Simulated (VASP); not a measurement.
# Al3Cu (Im-3m) in VASP: single point with PBE

Aim: the single point of Al3Cu with PBE.

All numbers are computed with VASP 6.6.1; they aren't measurements. Logs are shortened: lines on timing, memory, paths and dates and some standing lists are left out, and cuts for length are marked.

## (1) The cell of the first run

The structure is cubic, space group Im-3m (No. 229). The conventional cell has a = 5.213 Å, b = 5.213 Å, c = 5.213 Å, α = 90.00°, β = 90.00°, γ = 90.00°. Al (site symmetry 4/mmm) has 4 Al at 2.61 Å and 2 Cu at 2.61 Å within 3.4 Å. Cu (site symmetry m-3m) has 6 Al at 2.61 Å within 3.4 Å.

## (2) Single point, PBE

Contents of INCAR:

```
ALGO     = Fast           # electronic algorithm
EDIFF    = 1E-6           # SCF threshold, eV
ENCUT    = 520            # plane-wave cutoff, eV
GGA      = PE             # functional
ISIF     = 2              # what is computed and relaxed
ISMEAR   = 0              # smearing method
LASPH    = T              # aspherical terms in the spheres
LCHARG   = F              # write CHGCAR
LREAL    = F              # projectors in reciprocal space
LWAVE    = F              # write WAVECAR
NBANDS   = 18             # bands
NELM     = 60             # most SCF steps
PREC     = Accurate       # precision mode
SIGMA    = 0.1            # smearing width, eV
```

Contents of KPOINTS:

```
k-points
0
Gamma
  6 6 6
```

Contents of POSCAR:

```
Al3Cu
1.0
   -2.6066652500      2.6066652500      2.6066652500
    2.6066652500     -2.6066652500      2.6066652500
    2.6066652500      2.6066652500     -2.6066652500
Al Cu
3 1
Direct
    0.0000000000      0.5000000000      0.5000000000
    0.5000000000      0.0000000000      0.5000000000
    0.5000000000      0.5000000000      0.0000000000
    0.0000000000      0.0000000000      0.0000000000
```

Potentials or basis: VASP PAW PBE potentials, release 64 (Al, Cu).

Started as:

```
cat potpaw_PBE.64/Al/POTCAR potpaw_PBE.64/Cu/POTCAR > POTCAR
mpirun -np 1 vasp_std > vasp.out
```

OUTCAR:

```text
EDIFF = 1E-6
   ENCUT = 520
   GGA = PE
   ISIF = 2
   ISMEAR = 0
   LASPH = T
   LREAL = F
   NELM = 60
   PREC = Accurate

 ion  position               nearest neighbor table
   1  0.000  0.500  0.500-   2 2.61   3 2.61   4 2.61   4 2.61   3 2.61   2 2.61
   2  0.500  0.000  0.500-   1 2.61   3 2.61   4 2.61   3 2.61   4 2.61   1 2.61
   3  0.500  0.500  0.000-   1 2.61   2 2.61   4 2.61   2 2.61   1 2.61   4 2.61
   4  0.000  0.000  0.000-   1 2.61   2 2.61   3 2.61   1 2.61   2 2.61   3 2.61

  LATTYP: Found a body centered cubic cell.
 ALAT       =     5.2133305000

  Lattice vectors:

 A1 = (  -2.6066652500,   2.6066652500,   2.6066652500)
 A2 = (   2.6066652500,  -2.6066652500,   2.6066652500)
 A3 = (   2.6066652500,   2.6066652500,  -2.6066652500)

Analysis of symmetry for initial positions (statically):
=====================================================================
 Subroutine PRICEL returns:
 Original cell was already a primitive cell.

 Routine SETGRP: Setting up the symmetry group for a
 body centered cubic supercell.

 Subroutine GETGRP returns: Found 48 space group operations
 (whereof 48 operations were pure point group operations)
 out of a pool of 48 trial point group operations.

The static configuration has the point symmetry O_h .

Analysis of symmetry for dynamics (positions and initial velocities):
=====================================================================
 Subroutine PRICEL returns:
 Original cell was already a primitive cell.

 Routine SETGRP: Setting up the symmetry group for a
 body centered cubic supercell.

 Subroutine GETGRP returns: Found 48 space group operations
 (whereof 48 operations were pure point group operations)
 out of a pool of 48 trial point group operations.

The dynamic configuration has the point symmetry O_h .

 Subroutine INISYM returns: Found 48 space group operations
 (whereof 48 operations are pure point group operations),
 and found     1 'primitive' translations

----------------------------------------------------------------------------------------

                                     Primitive cell

  volume of cell :      70.8461
[... 80 lines left out ...]
   LSORBIT =      F    spin-orbit coupling
   LASPH  =      T    aspherical Exc in radial PAW
   ENCUT  =  520.0 eV  38.22 Ry    6.18 a.u.   8.39  8.39  8.39*2*pi/ulx,y,z
   NELM   =     60;   NELMIN=  2; NELMDL= -5     # of ELM steps
   EDIFF  = 0.1E-05   stopping-criterion for ELM
   LREAL  =      F    real-space projection
   EDIFFG = 0.1E-04   stopping-criterion for IOM
   NSW    =      0    number of steps for IOM
   IBRION =     -1    ionic relax: 0-MD 1-quasi-New 2-CG
   NFREE  =      0    steps in history (QN), initial steepest desc. (CG)
   ISIF   =      2    stress and relaxation
   ISYM   =      2    0-nonsym 1-usesym 2-fastsym
   POTIM  = 0.5000    time-step for ionic-motion
   TEBEG  =    0.0;   TEEND  =   0.0 temperature during run
   PSTRESS=    0.0 pullay stress
   NELECT =      20.0000    total number of electrons
   NUPDOWN=      -1.0000    fix difference up-down
   EMIN   =  10.00;   EMAX   =-10.00  energy-range for DOS
   EFERMI =   0.00;   METHOD = LEGACY
   ISMEAR =     0;   SIGMA  =   0.10  broadening in eV -4-tet -1-fermi 0-gaus
   EFERMI_NEDOS =   21; number of points for ismear=-14 and -15
   IALGO  =     68    algorithm
   IMIX   =      4    mixing-type and parameters
     AMIX     =   0.40;   BMIX     =  1.00
     AMIX_MAG =   1.60;   BMIX_MAG =  1.00
  volume/ion in A,a.u.               =      17.71       119.52
  Fermi-wavevector in a.u.,A,eV,Ry     =   1.073939  2.029450 15.692208  1.153345
  Thomas-Fermi vector in A             =   2.209753
   LORBIT       =      0    0 simple, 1 ext, 2 COOP (PROOUT), +10 PAW based schemes
   GGA     = PE    functional components
   LHFCALC =     F    Hartree Fock is set to
   AEXX    =    0.0000 exact exchange contribution
   IVDW    =     0    specifies the selected vdW correction
   LEPSILON=     F    determine dielectric tensor
   LRPA    =     F    only Hartree local field effects (RPA)
 non-spin polarized calculation
 RMM-DIIS sequential band-by-band and
 Gauss-broadening in eV      SIGMA  =   0.10
  energy-cutoff  :      520.00
  volume of cell :       70.85
 maximum number of plane-waves:      1926
 NGX is ok and might be reduce to    36
   NGX = 17   NGY = 17   NGZ = 17

 number of electron      20.0000007 magnetization

 Free energy of the ion-electron system (eV)
  ---------------------------------------------------
  ext. energy  EPLUGINS =         0.00000000
  ---------------------------------------------------
  free energy    TOTEN  =       -13.51906422 eV

  energy without entropy =      -13.51020869  energy(sigma->0) =      -13.51463646

 E-fermi :   6.3000     XC(G=0): -10.0426

 val. band max:        5.9812665433   @ k =   0.1667   0.1667   0.0000
 cond. band min:       6.3511016761   @ k =   0.5000   0.5000   0.1667
 fundamental gap:      0.3698351328
 Fermi energy:         6.2999542333

 k-point     1 :       0.0000    0.0000    0.0000
  band No.  band energies     occupation
      1      -3.5180      2.00000
      2       2.7924      2.00000
      3       2.7924      2.00000
      4       3.0596      2.00000
      5       3.0596      2.00000
      6       3.0596      2.00000
[... 313 lines left out ...]
      5       2.2532      2.00000
      6       2.6094      2.00000
[... 10 lines left out ...]
     17      13.1841      0.00000
     18      16.4017      0.00000

------------------------ aborting loop because EDIFF is reached ----------------------------------------

  FORCE on cell =-STRESS in cart. coord.  units (eV):
  Direction    XX          YY          ZZ          XY          YZ          ZX
  --------------------------------------------------------------------------------------
  -------------------------------------------------------------------------------------
  Total        0.8494444      0.8494444      0.8494444      0.0000000      0.0000000      0.0000000
  in kB       19.2101065     19.2101065     19.2101065      0.0000000      0.0000000      0.0000000
  external PRESSURE =      19.2101065 kB  Pullay stress =       0.0000000 kB

 VOLUME and BASIS-vectors are now :
 -----------------------------------------------------------------------------
  energy-cutoff  :      520.00
  volume of cell :       70.85
      direct lattice vectors                 reciprocal lattice vectors
    -2.606665250  2.606665250  2.606665250     0.000000000  0.191815961  0.191815961
     2.606665250 -2.606665250  2.606665250     0.191815961  0.000000000  0.191815961
     2.606665250  2.606665250 -2.606665250     0.191815961  0.191815961  0.000000000

 POSITION                                       TOTAL-FORCE (eV/Angst)
 -----------------------------------------------------------------------------------
      2.60667      0.00000      0.00000         0.000000      0.000000     -0.000000
      0.00000      2.60667      0.00000         0.000000     -0.000000     -0.000000
      0.00000      0.00000      2.60667        -0.000000      0.000000      0.000000
      0.00000      0.00000      0.00000        -0.000000     -0.000000     -0.000000
 -----------------------------------------------------------------------------------
    total drift:                                0.000000     -0.000000     -0.000000

  FREE ENERGIE OF THE ION-ELECTRON SYSTEM (eV)
  ---------------------------------------------------
  free  energy   TOTEN  =       -13.5190642236 eV

  energy  without entropy=      -13.5102086928  energy(sigma->0) =      -13.51463646
```

OSZICAR:

```text
N       E                     dE             d eps       ncg     rms          rms(c)
DAV:   1     0.739191386501E+02    0.73919E+02   -0.81065E+03   576   0.111E+03
DAV:   2    -0.110730612445E+02   -0.84992E+02   -0.78972E+02   606   0.202E+02
DAV:   3    -0.152695931337E+02   -0.41965E+01   -0.40202E+01   782   0.509E+01
DAV:   4    -0.153785353196E+02   -0.10894E+00   -0.10822E+00   792   0.663E+00
DAV:   5    -0.153818025844E+02   -0.32673E-02   -0.32670E-02   832   0.126E+00    0.148E+01
RMM:   6    -0.195856154636E+02   -0.42038E+01   -0.52880E+01   704   0.971E+01    0.144E+01
RMM:   7    -0.138859728047E+02    0.56996E+01   -0.17028E+01   621   0.607E+01    0.384E+00
RMM:   8    -0.135496321322E+02    0.33634E+00   -0.15745E+00   635   0.181E+01    0.124E+00
RMM:   9    -0.135178417166E+02    0.31790E-01   -0.24755E-01   626   0.318E+00    0.319E-01
RMM:  10    -0.135308105709E+02   -0.12969E-01   -0.10310E-01   688   0.286E+00    0.850E-01
RMM:  11    -0.135186088928E+02    0.12202E-01   -0.37810E-02   673   0.311E+00    0.855E-02
RMM:  12    -0.135190267434E+02   -0.41785E-03   -0.37917E-03   730   0.413E-01    0.634E-02
RMM:  13    -0.135192242475E+02   -0.19750E-03   -0.27155E-03   719   0.776E-01    0.111E-01
RMM:  14    -0.135190410059E+02    0.18324E-03   -0.97081E-04   701   0.441E-01    0.253E-02
RMM:  15    -0.135190636621E+02   -0.22656E-04   -0.22421E-04   766   0.990E-02    0.263E-02
RMM:  16    -0.135190638562E+02   -0.19408E-06   -0.26943E-05   752   0.419E-02    0.323E-02
RMM:  17    -0.135190642236E+02   -0.36748E-06   -0.35394E-06   544   0.156E-02
   1 F= -.13519064E+02 E0= -.13514636E+02  d E =-.885553E-02
```

stdout:

```text
POSCAR found type information on POSCAR AlCu
 POSCAR found :  2 types and       4 ions
 scaLAPACK will be used
 LDA part: xc-table for (Slater+PW92), standard interpolation
 POSCAR, INCAR and KPOINTS ok, starting setup
 FFT: planning ... GRIDC
 FFT: planning ... GRID_SOFT
 FFT: planning ... GRID
 WAVECAR not read
 entering main loop
```

Run time: 72 s. Hardware: 1 thread of AMD EPYC, shared host; peak memory 0.17 GiB.

What came out:

| Quantity | Value |
| --- | --- |
| Free energy | -13.5191 eV |
| Pressure | 1.9 GPa |
| Band gap on the k mesh | zero (band 10 reaches 7.82 eV, above the bottom of band 11 at 3.89 eV) |
